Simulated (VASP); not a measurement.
# Cu (Fm-3m) in VASP: a series of runs, part 2 of 2

VASP 6.6.1. Earlier steps stand in the parts before.

**4. Single point, PBEsol**

INCAR

```
SYSTEM = Cu
PREC     = Accurate       ! precision mode
ENCUT    = 520            ! plane-wave cutoff, eV
EDIFF    = 1E-7           ! SCF threshold, eV
ISMEAR   = 1              ! smearing method
SIGMA    = 0.1            ! smearing width, eV
LREAL    = Auto         
LASPH    = .TRUE.         ! aspherical terms in the spheres
NELM     = 100            ! most SCF steps
ALGO     = Fast           ! electronic algorithm
ISIF     = 2              ! what is computed and relaxed
LWAVE    = .FALSE.        ! write WAVECAR
LCHARG   = .FALSE.        ! write CHGCAR
GGA      = PS             ! functional
NBANDS   = 168            ! bands
```

KPOINTS

```
Automatic mesh
0
G
  4 4 4
  0 0 0
```

POSCAR

```
Cu
1.0
    0.0000000000      5.3454650035      5.3454650035
    5.3454650035      0.0000000000      5.3454650035
    5.3454650035      5.3454650035      0.0000000000
Cu
27
Direct
    0.0000000000      0.0000000000      0.0000000000
    0.0000000000      0.0000000000      0.3333333333
    0.0000000000      0.0000000000      0.6666666667
    0.0000000000      0.3333333333      0.0000000000
    0.0000000000      0.3333333333      0.3333333333
    0.0000000000      0.3333333333      0.6666666667
    0.0000000000      0.6666666667      0.0000000000
    0.0000000000      0.6666666667      0.3333333333
    0.0000000000      0.6666666667      0.6666666667
    0.3333333333      0.0000000000      0.0000000000
    0.3333333333      0.0000000000      0.3333333333
    0.3333333333      0.0000000000      0.6666666667
    0.3333333333      0.3333333333      0.0000000000
    0.3333333333      0.3333333333      0.3333333333
    0.3333333333      0.3333333333      0.6666666667
    0.3333333333      0.6666666667      0.0000000000
    0.3333333333      0.6666666667      0.3333333333
    0.3333333333      0.6666666667      0.6666666667
    0.6666666667      0.0000000000      0.0000000000
    0.6666666667      0.0000000000      0.3333333333
    0.6666666667      0.0000000000      0.6666666667
    0.6666666667      0.3333333333      0.0000000000
    0.6666666667      0.3333333333      0.3333333333
    0.6666666667      0.3333333333      0.6666666667
    0.6666666667      0.6666666667      0.0000000000
    0.6666666667      0.6666666667      0.3333333333
    0.6666666667      0.6666666667      0.6666666667
```

Potentials or basis: VASP PAW PBE potentials, release 64 (Cu).

Run with:

```bash
> cat potpaw_PBE.64/Cu/POTCAR > POTCAR
> mpirun -np 1 vasp_std > vasp.out
```

OUTCAR:

```text
SYSTEM = Cu
   PREC = Accurate
   ENCUT = 520
   EDIFF = 1E-7
   ISMEAR = 1
   LREAL = Auto
   LASPH = .TRUE.
   NELM = 100
   ISIF = 2
   GGA = PS

 ion  position               nearest neighbor table
   1  0.000  0.000  0.000-   2 2.52   3 2.52   4 2.52   6 2.52   7 2.52   8 2.52  10 2.52  12 2.52
                            16 2.52  19 2.52  20 2.52  22 2.52
   2  0.000  0.000  0.333-   1 2.52   4 2.52   5 2.52   8 2.52  10 2.52  11 2.52  17 2.52  20 2.52
                            23 2.52  21 2.52   9 2.52   3 2.52
   3  0.000  0.000  0.667-   1 2.52   6 2.52   7 2.52   9 2.52  12 2.52  18 2.52  19 2.52  21 2.52
                            24 2.52  11 2.52   5 2.52   2 2.52
   4  0.000  0.333  0.000-   1 2.52   2 2.52   5 2.52   6 2.52  10 2.52  13 2.52  15 2.52  22 2.52
                            23 2.52   9 2.52  25 2.52   7 2.52
   5  0.000  0.333  0.333-   2 2.52   4 2.52  11 2.52  13 2.52  14 2.52  23 2.52   3 2.52   7 2.52
                            24 2.52  26 2.52   6 2.52   8 2.52
   6  0.000  0.333  0.667-   1 2.52   3 2.52   4 2.52  12 2.52  15 2.52  22 2.52  24 2.52  14 2.52
                            27 2.52   5 2.52   8 2.52   9 2.52
   7  0.000  0.667  0.000-   1 2.52   3 2.52   8 2.52   9 2.52  16 2.52  18 2.52  19 2.52  25 2.52
                            26 2.52  13 2.52   5 2.52   4 2.52
   8  0.000  0.667  0.333-   1 2.52   2 2.52   7 2.52  16 2.52  17 2.52  20 2.52  26 2.52  14 2.52
                            27 2.52   6 2.52   5 2.52   9 2.52
[... 1534 lines left out ...]
 [bands above 160 left out]

------------------------ aborting loop because EDIFF is reached ----------------------------------------

  FORCE on cell =-STRESS in cart. coord.  units (eV):
  Direction    XX          YY          ZZ          XY          YZ          ZX
  --------------------------------------------------------------------------------------
  -------------------------------------------------------------------------------------
  Total        1.0591328      1.0591328      1.0591328     -0.0000000      0.0000000      0.0000000
  in kB        5.5548780      5.5548780      5.5548780     -0.0000000      0.0000000      0.0000000
  external PRESSURE =       5.5548780 kB  Pullay stress =       0.0000000 kB

 VOLUME and BASIS-vectors are now :
 -----------------------------------------------------------------------------
  energy-cutoff  :      520.00
  volume of cell :      305.48
      direct lattice vectors                 reciprocal lattice vectors
     0.000000000  5.345465004  5.345465004    -0.093537232  0.093537232  0.093537232
     5.345465004  0.000000000  5.345465004     0.093537232 -0.093537232  0.093537232
     5.345465004  5.345465004  0.000000000     0.093537232  0.093537232 -0.093537232

 POSITION                                       TOTAL-FORCE (eV/Angst)
 -----------------------------------------------------------------------------------
      0.00000      0.00000      0.00000         0.000000      0.000000      0.000000
      1.78182      1.78182      0.00000         0.000000     -0.000000      0.000000
      3.56364      3.56364      0.00000        -0.000000      0.000000      0.000000
      1.78182      0.00000      1.78182         0.000000     -0.000000      0.000000
      3.56364      1.78182      1.78182         0.000000     -0.000000     -0.000000
      5.34547      3.56364      1.78182         0.000000     -0.000000      0.000000
[... 19 lines left out ...]
      5.34547      5.34547      7.12729         0.000000      0.000000     -0.000000
      7.12729      7.12729      7.12729        -0.000000     -0.000000      0.000000
 -----------------------------------------------------------------------------------
    total drift:                                0.000000      0.000000      0.000000

  FREE ENERGIE OF THE ION-ELECTRON SYSTEM (eV)
  ---------------------------------------------------
  free  energy   TOTEN  =      -116.2544678422 eV

  energy  without entropy=     -116.2647066004  energy(sigma->0) =     -116.25788076
```

OSZICAR:

```text
N       E                     dE             d eps       ncg     rms          rms(c)
DAV:   1     0.341036086257E+04    0.34104E+04   -0.11842E+05  2688   0.320E+03
DAV:   2     0.533235142854E+03   -0.28771E+04   -0.28126E+04  2688   0.710E+02
DAV:   3    -0.946165222567E+02   -0.62785E+03   -0.59830E+03  2688   0.325E+02
DAV:   4    -0.144443640257E+03   -0.49827E+02   -0.46767E+02  2896   0.122E+02
DAV:   5    -0.145789980647E+03   -0.13463E+01   -0.13338E+01  3248   0.232E+01    0.436E+01
RMM:   6    -0.123475938423E+03    0.22314E+02   -0.32621E+02  2766   0.124E+02    0.201E+01
RMM:   7    -0.115997311870E+03    0.74786E+01   -0.66344E+01  2745   0.598E+01    0.401E+00
RMM:   8    -0.116257801451E+03   -0.26049E+00   -0.67032E+00  2876   0.561E+00    0.108E+00
RMM:   9    -0.116249031822E+03    0.87696E-02   -0.51587E-01  2940   0.479E+00    0.277E-01
RMM:  10    -0.116254564918E+03   -0.55331E-02   -0.79978E-02  3197   0.720E-01    0.135E-01
RMM:  11    -0.116254356749E+03    0.20817E-03   -0.73545E-03  3300   0.334E-01    0.735E-02
RMM:  12    -0.116254475455E+03   -0.11871E-03   -0.20183E-03  3237   0.129E-01    0.147E-02
RMM:  13    -0.116254483924E+03   -0.84689E-05   -0.19899E-04  3356   0.404E-02    0.220E-02
RMM:  14    -0.116254468395E+03    0.15528E-04   -0.36883E-05  2888   0.377E-02    0.261E-03
RMM:  15    -0.116254467574E+03    0.82069E-06   -0.12743E-05  3753   0.126E-02    0.176E-03
RMM:  16    -0.116254467757E+03   -0.18242E-06   -0.53406E-07  2095   0.239E-03    0.198E-03
RMM:  17    -0.116254467842E+03   -0.85427E-07   -0.40154E-07  2078   0.402E-03
   1 F= -.11625447E+03 E0= -.11625788E+03  d E =0.102388E-01
```

stdout:

```text
POSCAR found type information on POSCAR Cu
 POSCAR found :  1 types and      27 ions
 scaLAPACK will be used
 -----------------------------------------------------------------------------
|                                                                             |
|                                                                             |
|     You enforced a specific xc type in the INCAR file but a different       |
|     I HOPE YOU KNOW WHAT YOU ARE DOING!                                     |
|                                                                             |
 -----------------------------------------------------------------------------

 LDA part: xc-table for (Slater+PW92), standard interpolation
 POSCAR, INCAR and KPOINTS ok, starting setup
 FFT: planning ... GRIDC
 FFT: planning ... GRID_SOFT
 FFT: planning ... GRID
 WAVECAR not read
 entering main loop
```

It took 9.7 min on 1 thread of Intel Xeon 6975P-C (Granite Rapids), shared host; peak memory 0.58 GiB.

Results:

```
Free energy            : -116.2545 eV
Pressure               : 0.6 GPa
Band gap on the k mesh : zero (an odd number of electrons rules out a gap without spin polarisation)
```

Levels at points of the mesh, in eV from the Fermi level:
```tsv
k point	band 146	band 147	band 148	band 149	band 150	band 151	band 152	band 153
(0.00, 0.00, 0.00)	-1.75	-1.75	-1.75	-1.75	-1.75	3.42	3.42	3.42
(0.50, 0.00, 0.00)	-0.27	-0.27	-0.27	-0.27	-0.27	1.31	1.31	1.31
(0.50, 0.50, 0.00)	0.02	0.02	0.02	0.02	0.55	0.55	0.55	0.55
```

Caveat: the PAW data sets were made with another functional, which shifts forces and pressure a little.

**5. Summary**

```csv
task,cell,k mesh,cutoff (eV),gap on the mesh (eV),pressure (GPa)
single point,"a = 2.520 Å, angles 60.0°, 1 atom, atomic positions A",20 × 20 × 20,520,none,0.7
relaxation of cell and atoms,"relaxed from a = 2.560 Å, angles 60.0°, 1 atom, atomic positions A",20 × 20 × 20,600,none,0.0
single point,"a = 7.560 Å, angles 60.0°, 27 atoms, atomic positions B",4 × 4 × 4,520,none,0.6
```

Alike in all rows: level PBEsol; potentials or basis VASP PAW PBE potentials, release 64 (Cu); no spin polarisation; smearing methfessel-paxton 0.1 eV.

Caveats: the PAW data sets were made with another functional, which shifts forces and pressure a little.

Absolute energies hang on the potentials; compare differences alone.
